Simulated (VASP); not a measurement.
# Ru (P6_3/mmc) in VASP: further runs

Ru is run at these levels: PBEsol, r2SCAN; tasks: electric field gradients.

Everything below comes from runs of VASP 6.6.1. Logs are shortened: lines on timing, memory, paths and dates and some standing lists are left out, and cuts for length are marked.

## Step 1: The cell of the first run

It takes space group P6_3/mmc (No. 194, hexagonal). The conventional cell has a = 2.743 Å, b = 2.743 Å, c = 4.324 Å, α = 90.00°, β = 90.00°, γ = 120.00°. Within 3.5 Å of Ru (site symmetry -6m2) lie 12 Ru at 2.68 to 2.74 Å.

## Step 2: Electric field gradients, PBEsol (14.09 Å³/atom)

INCAR

```
SYSTEM = Ru
PREC = Accurate
ENCUT = 400
EDIFF = 1E-8
ISMEAR = -1
SIGMA = 0.05
LREAL = .False.
LASPH = .True.
NELM = 120
ALGO = Normal
ISIF = 2
LWAVE = .False.
LCHARG = .False.
GGA = PS
LEFG = .True.
NBANDS = 21
GGA_COMPAT = .False.
```

KPOINTS

```
Automatic mesh
0
Gamma
  14 14 8
  0 0 0
```

POSCAR

```
Ru
1.0
    2.7434597236      0.0000000000      0.0000000000
   -1.3717298618      2.3759058149      0.0000000000
    0.0000000000      0.0000000000      4.3242674549
Ru
2
Direct
    0.3333333333      0.6666666667      0.2500000000
    0.6666666667      0.3333333333      0.7500000000
```

Potentials or basis: VASP PAW PBE potentials, release 64 (Ru_pv).

Launch:

```sh
$ cat potpaw_PBE.64/Ru_pv/POTCAR > POTCAR
$ mpirun -np 1 vasp_std > vasp.out
```

OUTCAR:

```text
SYSTEM = Ru
   PREC = Accurate
   ENCUT = 400
   EDIFF = 1E-8
   ISMEAR = -1
   LREAL = .False.
   LASPH = .True.
   NELM = 120
   ISIF = 2
   GGA = PS

 ion  position               nearest neighbor table
   1  0.333  0.667  0.250-   2 2.68   2 2.68   2 2.68   2 2.68   2 2.68   2 2.68
   2  0.667  0.333  0.750-   1 2.68   1 2.68   1 2.68   1 2.68   1 2.68   1 2.68

  LATTYP: Found a hexagonal cell.
 ALAT       =     2.7434597236
 C/A-ratio  =     1.5762095640

  Lattice vectors:

 A1 = (   2.7434597236,   0.0000000000,   0.0000000000)
 A2 = (  -1.3717298618,   2.3759058149,   0.0000000000)
 A3 = (   0.0000000000,   0.0000000000,   4.3242674549)

Analysis of symmetry for initial positions (statically):
=====================================================================
 Subroutine PRICEL returns:
 Original cell was already a primitive cell.

 Routine SETGRP: Setting up the symmetry group for a
 hexagonal supercell.

 Subroutine GETGRP returns: Found 24 space group operations
 (whereof 12 operations were pure point group operations)
 out of a pool of 24 trial point group operations.

The static configuration has the point symmetry D_3d.
 The point group associated with its full space group is D_6h.

Analysis of symmetry for dynamics (positions and initial velocities):
=====================================================================
 Subroutine PRICEL returns:
 Original cell was already a primitive cell.

 Routine SETGRP: Setting up the symmetry group for a
 hexagonal supercell.

 Subroutine GETGRP returns: Found 24 space group operations
 (whereof 12 operations were pure point group operations)
 out of a pool of 24 trial point group operations.

The dynamic configuration has the point symmetry D_3d.
 The point group associated with its full space group is D_6h.

 Subroutine INISYM returns: Found 24 space group operations
 (whereof 12 operations are pure point group operations),
 and found     1 'primitive' translations

----------------------------------------------------------------------------------------

                                     Primitive cell

  volume of cell :      28.1864

  direct lattice vectors                    reciprocal lattice vectors
     2.743459724  0.000000000  0.000000000     0.364503255  0.210446053  0.000000000
[... 115 lines left out ...]
   LEPSILON=     F    determine dielectric tensor
   LRPA    =     F    only Hartree local field effects (RPA)
 non-spin polarized calculation
  energy-cutoff  :      400.00
  volume of cell :       28.19
 maximum number of plane-waves:       537
 NGX is ok and might be reduce to    18

 number of electron      27.9999995 magnetization

 Free energy of the ion-electron system (eV)
  ---------------------------------------------------
  ext. energy  EPLUGINS =         0.00000000
  ---------------------------------------------------
  free energy    TOTEN  =       -20.25855789 eV

  energy without entropy =      -20.24141816  energy(sigma->0) =      -20.24998803

 E-fermi :  12.0232     XC(G=0): -14.0511

 val. band max:       12.0145902626   @ k =   0.2857   0.1429   0.1250
 cond. band min:      12.0381713443   @ k =   0.2143   0.0714   0.0000
 fundamental gap:      0.0235810817
 Fermi energy:        12.0232273598

 k-point     1 :       0.0000    0.0000    0.0000
  band No.  band energies     occupation
      1     -31.4455      2.00000
      2     -30.6110      2.00000
      3     -30.6110      2.00000
      4     -30.4551      2.00000
      5     -30.4551      2.00000
      6     -30.4199      2.00000
[... 565 lines left out ...]
     20      22.3611      0.00000
     21      22.3614      0.00000

 [... further k-points ...]
[... 5 lines left out ...]
  --------------------------------------------------------------------------------------
  -------------------------------------------------------------------------------------
  Total       -3.0987109     -3.0987109     -3.2412852     -0.0000000     -0.0000000      0.0000000
  in kB     -176.1372818   -176.1372818   -184.2415022     -0.0000000     -0.0000000      0.0000000
  external PRESSURE =    -178.8386886 kB  Pullay stress =       0.0000000 kB

 VOLUME and BASIS-vectors are now :
 -----------------------------------------------------------------------------
  energy-cutoff  :      400.00
  volume of cell :       28.19
      direct lattice vectors                 reciprocal lattice vectors
     2.743459724  0.000000000  0.000000000     0.364503255  0.210446053  0.000000000
    -1.371729862  2.375905815  0.000000000     0.000000000  0.420892105  0.000000000
     0.000000000  0.000000000  4.324267455     0.000000000  0.000000000  0.231253041

 POSITION                                       TOTAL-FORCE (eV/Angst)
 -----------------------------------------------------------------------------------
     -0.00000      1.58394      1.08107        -0.000000      0.000000      0.000000
      1.37173      0.79197      3.24320         0.000000     -0.000000      0.000000
 -----------------------------------------------------------------------------------
    total drift:                               -0.000000      0.000000     -0.000000

  FREE ENERGIE OF THE ION-ELECTRON SYSTEM (eV)
  ---------------------------------------------------
  free  energy   TOTEN  =       -20.2585578929 eV

  energy  without entropy=      -20.2414181625  energy(sigma->0) =      -20.24998803

 Electric field gradients (V/A^2)
---------------------------------------------------------------------
 ion       V_xx      V_yy      V_zz      V_xy      V_xz      V_yz
---------------------------------------------------------------------
   1       7.179     7.177   -14.357    -0.001     0.000    -0.000
   2       7.179     7.177   -14.357    -0.001    -0.000     0.000
---------------------------------------------------------------------

 Electric field gradients after diagonalization (V/A^2)
 (convention: |V_zz| > |V_xx| > |V_yy|)
----------------------------------------------------------------------
 ion       V_xx      V_yy      V_zz     asymmetry (V_yy - V_xx)/ V_zz
----------------------------------------------------------------------
   1       7.180     7.177   -14.357       0.000
   2       7.180     7.177   -14.357       0.000
----------------------------------------------------------------------

           NMR quadrupolar parameters

 Cq : quadrupolar parameter    Cq=e*Q*V_zz/h
 eta: asymmetry parameters     (V_yy - V_xx)/ V_zz
 Q  : nuclear electric quadrupole moment in mb (millibarn)
----------------------------------------------------------------------
 ion       Cq(MHz)       eta       Q (mb)
----------------------------------------------------------------------
   1      -0.035       0.000       1.000
   2      -0.035       0.000       1.000
----------------------------------------------------------------------
```

OSZICAR:

```text
N       E                     dE             d eps       ncg     rms          rms(c)
DAV:   1     0.244265373311E+03    0.24427E+03   -0.15357E+04  5080   0.122E+03
DAV:   2    -0.170298476405E+02   -0.26130E+03   -0.25319E+03  5213   0.397E+02
DAV:   3    -0.218842779702E+02   -0.48544E+01   -0.48304E+01  5920   0.608E+01
DAV:   4    -0.219217668185E+02   -0.37489E-01   -0.37449E-01  6306   0.514E+00
DAV:   5    -0.219222776241E+02   -0.51081E-03   -0.50687E-03  5827   0.493E-01    0.177E+01
DAV:   6    -0.203418195982E+02    0.15805E+01   -0.36570E+00  5885   0.184E+01    0.399E+00
DAV:   7    -0.202689153667E+02    0.72904E-01   -0.58037E-01  5790   0.506E+00    0.800E-01
DAV:   8    -0.202603618098E+02    0.85536E-02   -0.17958E-02  5553   0.114E+00    0.414E-01
DAV:   9    -0.202585473368E+02    0.18145E-02   -0.16506E-03  5745   0.436E-01    0.350E-02
DAV:  10    -0.202585589351E+02   -0.11598E-04   -0.89246E-05  5760   0.906E-02    0.203E-02
DAV:  11    -0.202585578971E+02    0.10380E-05   -0.75002E-06  5700   0.253E-02    0.118E-03
DAV:  12    -0.202585578913E+02    0.58262E-08   -0.21100E-07  5815   0.398E-03    0.963E-04
DAV:  13    -0.202585578929E+02   -0.16130E-08   -0.48822E-09  3690   0.713E-04
   1 F= -.20258558E+02 E0= -.20249988E+02  d E =-.171397E-01
```

Run time: 52 s. Hardware: 1 thread of Intel Xeon 8481C, shared host; peak memory 0.15 GiB.

Results:

```
Free energy                             : -20.2586 eV
Pressure                                : -17.9 GPa
Band gap on the k mesh                  : zero (bands 14 and 15 overlap by 2.97 eV)
Largest electric field gradient by atom : Ru -14.4 V/Å²
```

Stress tensor (GPa, compression positive):
```
-17.61   0.00   0.00
  0.00 -17.61   0.00
  0.00   0.00 -18.42
```

Levels at points of the mesh, in eV from the Fermi level:
| k point | band 10 | band 11 | band 12 | band 13 | band 14 | band 15 | band 16 | band 17 | band 18 | band 19 |
| --- | --- | --- | --- | --- | --- | --- | --- | --- | --- | --- |
| (0.00, 0.00, 0.00) | -2.46 | -2.26 | -1.80 | -1.80 | -1.34 | -1.34 | 1.13 | 1.13 | 1.25 | 9.86 |
| (0.50, 0.00, 0.00) | -2.88 | -1.96 | -1.77 | -1.43 | 1.33 | 1.73 | 1.83 | 3.85 | 5.82 | 10.32 |
| (0.00, 0.00, 0.50) | -2.63 | -2.63 | -2.63 | -2.60 | -2.60 | 0.52 | 0.52 | 0.52 | 0.52 | 10.34 |
| (0.50, 0.00, 0.50) | -4.28 | -1.01 | -1.01 | 0.41 | 0.41 | 1.58 | 1.58 | 3.23 | 3.23 | 10.04 |

Electric field gradients, principal values (V/Å²):
```csv
atom,least,middle,greatest (by size)
1 Ru,7.177,7.180,-14.357
2 Ru,7.177,7.180,-14.357
```

Caveat: the cell stands under tension; without QUAD_EFG the Cq values of the log hold for a quadrupole moment of 1 mb, not for the nuclei; the PAW data sets were made with another functional, which shifts forces and pressure a little.

## Step 3: Electric field gradients, r2SCAN (12.87 Å³/atom)

This run uses another cell than the first one, of 12.87 Å³/atom.

POSCAR

```
Ru
1.0
    2.6619221135      0.0000000000      0.0000000000
   -1.3309610568      2.3052921732      0.0000000000
    0.0000000000      0.0000000000      4.1957470940
Ru
2
Direct
    0.3333333333      0.6666666667      0.2500000000
    0.6666666667      0.3333333333      0.7500000000
```

INCAR.step1

```
SYSTEM = Ru
  PREC = Accurate
  ENCUT = 520
  ISMEAR = -1
  SIGMA = 0.05
  LREAL = .FALSE.
  LASPH = .TRUE.
  NELM = 100
  NBANDS = 21
  GGA = PE
  ALGO = Normal
  EDIFF = 1E-4
  LWAVE = .TRUE.
  LCHARG = .FALSE.
```

INCAR.step2

```
SYSTEM = Ru
  PREC = Accurate
  ENCUT = 520
  EDIFF = 1E-8
  ISMEAR = -1
  SIGMA = 0.05
  LREAL = .FALSE.
  LASPH = .TRUE.
  NELM = 100
  ALGO = Normal
  ISIF = 2
  LWAVE = .FALSE.
  LCHARG = .FALSE.
  METAGGA = R2SCAN
  LMIXTAU = .TRUE.
  LEFG = .TRUE.
  NBANDS = 21
  ISTART = 1
```

KPOINTS

```
regular mesh
0
G
  14 14 8
  0 0 0
```

Potentials or basis: VASP PAW PBE potentials, release 64 (Ru_pv).

Launch:

```sh
$ cat potpaw_PBE.64/Ru_pv/POTCAR > POTCAR
$ cp INCAR.step1 INCAR
$ mpirun -np 1 vasp_std > vasp.out
$ cp INCAR.step2 INCAR
$ mpirun -np 1 vasp_std > vasp.out
```

OUTCAR:

```text
SYSTEM = Ru
   PREC = Accurate
   ENCUT = 520
   EDIFF = 1E-8
   ISMEAR = -1
   LREAL = .FALSE.
   LASPH = .TRUE.
   NELM = 100
   ISIF = 2
   METAGGA = R2SCAN
   ISTART = 1

 ion  position               nearest neighbor table
   1  0.333  0.667  0.250-   2 2.60   2 2.60   2 2.60   2 2.60   2 2.60   2 2.60
   2  0.667  0.333  0.750-   1 2.60   1 2.60   1 2.60   1 2.60   1 2.60   1 2.60

  LATTYP: Found a hexagonal cell.
 ALAT       =     2.6619221135
 C/A-ratio  =     1.5762095640

  Lattice vectors:

 A1 = (   2.6619221135,   0.0000000000,   0.0000000000)
 A2 = (  -1.3309610568,   2.3052921732,   0.0000000000)
 A3 = (   0.0000000000,   0.0000000000,   4.1957470940)

Analysis of symmetry for initial positions (statically):
=====================================================================
 Subroutine PRICEL returns:
 Original cell was already a primitive cell.

 Routine SETGRP: Setting up the symmetry group for a
[... 768 lines left out ...]
  volume of cell :       25.75
      direct lattice vectors                 reciprocal lattice vectors
     2.661922114  0.000000000  0.000000000     0.375668392  0.216892247  0.000000000
    -1.330961057  2.305292173  0.000000000     0.000000000  0.433784494  0.000000000
     0.000000000  0.000000000  4.195747094     0.000000000  0.000000000  0.238336577

 POSITION                                       TOTAL-FORCE (eV/Angst)
 -----------------------------------------------------------------------------------
     -0.00000      1.53686      1.04894        -0.000000     -0.000000      0.000000
      1.33096      0.76843      3.14681         0.000000      0.000000      0.000000
 -----------------------------------------------------------------------------------
    total drift:                               -0.000000      0.000000     -0.000000

  FREE ENERGIE OF THE ION-ELECTRON SYSTEM (eV)
  ---------------------------------------------------
  free  energy   TOTEN  =       -50.7775575779 eV

  energy  without entropy=      -50.7627678626  energy(sigma->0) =      -50.77016272

 Electric field gradients (V/A^2)
---------------------------------------------------------------------
 ion       V_xx      V_yy      V_zz      V_xy      V_xz      V_yz
---------------------------------------------------------------------
   1       7.853     7.853   -15.706     0.000     0.000    -0.000
   2       7.853     7.853   -15.706     0.000    -0.000     0.000
---------------------------------------------------------------------

 Electric field gradients after diagonalization (V/A^2)
 (convention: |V_zz| > |V_xx| > |V_yy|)
----------------------------------------------------------------------
 ion       V_xx      V_yy      V_zz     asymmetry (V_yy - V_xx)/ V_zz
----------------------------------------------------------------------
   1       7.853     7.853   -15.706       0.000
   2       7.853     7.853   -15.706       0.000
----------------------------------------------------------------------

           NMR quadrupolar parameters

 Cq : quadrupolar parameter    Cq=e*Q*V_zz/h
 eta: asymmetry parameters     (V_yy - V_xx)/ V_zz
 Q  : nuclear electric quadrupole moment in mb (millibarn)
----------------------------------------------------------------------
 ion       Cq(MHz)       eta       Q (mb)
----------------------------------------------------------------------
   1      -0.038       0.000       1.000
   2      -0.038       0.000       1.000
----------------------------------------------------------------------
```

OUTCAR.step1:

```text
SYSTEM = Ru
   PREC = Accurate
   ENCUT = 520
   ISMEAR = -1
   LREAL = .FALSE.
   LASPH = .TRUE.
[... 800 lines left out ...]
     -0.00000      1.53686      1.04894        -0.000000     -0.000000      0.000000
      1.33096      0.76843      3.14681         0.000000      0.000000      0.000000
 -----------------------------------------------------------------------------------
    total drift:                               -0.000000      0.000000     -0.000000

  FREE ENERGIE OF THE ION-ELECTRON SYSTEM (eV)
  ---------------------------------------------------
  free  energy   TOTEN  =       -18.3409667909 eV

  energy  without entropy=      -18.3256906496  energy(sigma->0) =      -18.33332872
```

Wall time 3.4 min (1 thread of Intel Xeon 8481C, shared host); peak memory 0.18 GiB.

Results:

| Quantity | Value |
| --- | --- |
| Free energy | -50.7776 eV |
| Pressure | 19.8 GPa |
| Band gap on the k mesh | zero (bands 14 and 15 overlap by 3.57 eV) |
| Largest electric field gradient by atom | Ru -15.7 V/Å² |

Levels at points of the mesh, in eV from the Fermi level:
```
           k point  band 11  band 12  band 13  band 14  band 15  band 16  band 17  band 18
(0.00, 0.00, 0.00)    -2.68    -2.15    -2.15    -1.61    -1.61     1.33     1.33     1.48
(0.50, 0.00, 0.00)    -2.30    -1.97    -1.66     1.60     2.08     2.19     4.55     6.83
(0.00, 0.00, 0.50)    -3.13    -3.13    -2.97    -2.97     0.62     0.62     0.62     0.62
(0.50, 0.00, 0.50)    -1.22    -1.22     0.51     0.51     1.89     1.89     3.77     3.77
```

Electric field gradients, principal values (V/Å²):
```tsv
atom	least	middle	greatest (by size)
1 Ru	7.853	7.853	-15.706
2 Ru	7.853	7.853	-15.706
```

Caveat: the cell stands under pressure; an empty level that is flat over the whole mesh can mark a ghost state of the potentials, or a narrow d or f band; without QUAD_EFG the Cq values of the log hold for a quadrupole moment of 1 mb, not for the nuclei; the PAW data sets were made with another functional, which shifts forces and pressure a little.

The gap in the log of VASP goes by the Fermi energy; the results here count the filled bands.